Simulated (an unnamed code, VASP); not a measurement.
**One calculation of TaAs, two programs**

Contents of INCAR:

```
SYSTEM = TaAs
PREC     = Accurate       ! precision mode
ENCUT    = 600            ! plane-wave cutoff, eV
EDIFF    = 1E-6           ! SCF threshold, eV
ISMEAR   = 0              ! smearing method
SIGMA    = 0.1            ! smearing width, eV
LREAL    = .FALSE.        ! projectors in reciprocal space
LASPH    = .TRUE.         ! aspherical terms in the spheres
NELM     = 80             ! most SCF steps
ALGO     = Normal         ! electronic algorithm
ISIF     = 3              ! what is computed and relaxed
LWAVE    = .FALSE.        ! write WAVECAR
LCHARG   = .FALSE.        ! write CHGCAR
GGA      = PE             ! functional
IBRION   = 2              ! ionic algorithm
NSW      = 80             ! ionic steps
EDIFFG   = -0.05          ! ionic threshold
```

KPOINTS

```
Automatic mesh
0
G
  6 6 6
  0 0 0
```

Contents of POSCAR:

```
TaAs
1.0
    5.9473709825      0.0000000000      0.0000000000
   -2.9736854913      5.1505743566      0.0000000000
    0.0000000000      0.0000000000      3.3013838738
Ta As
3 3
Direct
    0.0000000000      0.0000000000      0.0000000000
    0.3333333333      0.6666666667      0.5000000000
    0.6666666667      0.3333333333      0.5000000000
    0.5000000000      0.0000000000      0.0000000000
    0.5000000000      0.5000000000      0.0000000000
    0.0000000000      0.5000000000      0.0000000000
```

Input for the unnamed code:

```yaml
crystal:
  lattice:
    - [5.9473709825, 0.0, 0.0]
    - [-2.9736854913, 5.1505743566, 0.0]
    - [0.0, 0.0, 3.3013838738]
  atoms:
    - { symbol: Ta, position: [0.0, 0.0, 0.0] }
    - { symbol: Ta, position: [0.3333333333, 0.6666666667, 0.5] }
    - { symbol: Ta, position: [0.6666666667, 0.3333333333, 0.5] }
    - { symbol: As, position: [0.5, 0.0, 0.0] }
    - { symbol: As, position: [0.5, 0.5, 0.0] }
    - { symbol: As, position: [0.0, 0.5, 0.0] }
basis:
  ecutwfc: 420
kpoints:
  mp_grid: { grid: [6, 6, 6] }
hamiltonian:
  xc: pbe
scf:
  occupations: { method: gaussian, width: 0.1 }
output:
  forces: true
  stress: true
  eigenvalues: true
relax:
  adjacent_minimum: "off"
  f_tol: 0.05
  max_steps: 60
  cell: { stress_tol: 0.5 }
```

Alike in both runs: task relaxation of cell and atoms; functional PBE; k mesh 6 × 6 × 6; occupations gaussian, width 0.1 eV; no spin polarisation.

|  | VASP | unnamed code |
| --- | --- | --- |
| version | VASP 6.6.1 | unnamed code |
| potentials or method | VASP PAW PBE potentials, release 64 (Ta_pv, As), cutoff 600 eV | scalar-relativistic, plane waves, PAW |
| valence electrons in the cell | 48 | 84 |

The unnamed code gave:

| Item | Value |
| --- | --- |
| gap on the k mesh at the Fermi level, each at its own relaxed structure (eV) | none |
| relaxed volume (Å³/atom) | 20.24 |
| relaxed cell length with the largest relative difference (Å) | 6.246 |

Question: Which values does VASP return?

Answer: gap on the k mesh at the Fermi level, each at its own relaxed structure (eV): none; relaxed volume (Å³/atom): 20.34; relaxed cell length with the largest relative difference (Å): 6.271.

A gap of «none» marks a metal or a gap that the smearing closes. VASP's potentials hold 48 valence electrons a cell and the unnamed code's 84, so a difference there can come from the potentials and not from the codes.

Spin-orbit coupling is off throughout. Noted on VASP's run: the volume moved by over 15 %.

Time and hardware:

|  | unnamed code | VASP |
| --- | --- | --- |
| wall time | 22 s | not given |
| run on | 1 thread | 1 core |
| processor | Intel Xeon 6975P-C (Granite Rapids) | AMD EPYC 7R13 |
| launch command | `dft run input.yaml --threads 1 --pin off --max-ram 2560MiB --backend cpu --events-out ev --progress --plain --runs-dir out` | `mpirun -np 1 vasp_std > vasp.out` |

Each run was timed once on a host shared with other jobs, which can slow it. The unnamed code's time covers its whole relaxation, of 5 steps. The unnamed code was a development build. These times show the scale of the cost.
